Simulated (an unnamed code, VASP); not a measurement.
## PtSe2: VASP beside the unnamed code

```
Se Pt
1.0
     3.70704    0.00000    0.00000
    -1.85352    3.21039    0.00000
     0.00000    0.00000   22.79816
Se Pt
4 2
Direct
  0.66667 0.33333 0.19738
  0.33333 0.66667 0.31358
  0.33333 0.00000 0.47412
  0.00000 0.33333 0.59032
  0.00000 0.00000 0.25548
  0.66667 0.66667 0.53222
```

Alike in both runs: task single point; functional PBE; dispersion D3(BJ); k mesh 9 × 9 × 1; occupations gaussian, width 0.05 eV; no spin polarisation.

|  | VASP | unnamed code |
| --- | --- | --- |
| version | VASP 6.6.1 | unnamed code |
| potentials or method | VASP PAW PBE potentials, release 64 (Se, Pt) | scalar-relativistic, plane waves, PAW |
| plane-wave cutoff (eV) | 520 | 420 |
| valence electrons in the cell | 44 | 100 |

```csv
,VASP,unnamed code,unnamed code less VASP
gap on the k mesh at the Fermi level (eV),1.01,1.01,+0.008
least direct gap on the mesh (eV),1.17,1.18,+0.009
rms of the force components (eV/Å),0.030,0.031,+0.0001
```

VASP's potentials hold 44 valence electrons a cell and the unnamed code's 100, so a difference there can come from the potentials and not from the codes.

Spin-orbit coupling is off throughout.

Cost of the runs:

- unnamed code: 12 s of wall time on 2 threads of an AMD EPYC 9R45 (Zen 5), started by `dft run input.yaml --threads 2 --pin off --max-ram 6144MiB --backend cpu --events-out ev --progress --plain --runs-dir out`.

Each time is that of a single run on a host shared with other jobs, which can slow it. A time includes anything else that the run computed. The unnamed code was a development build. These times show the scale of the cost.
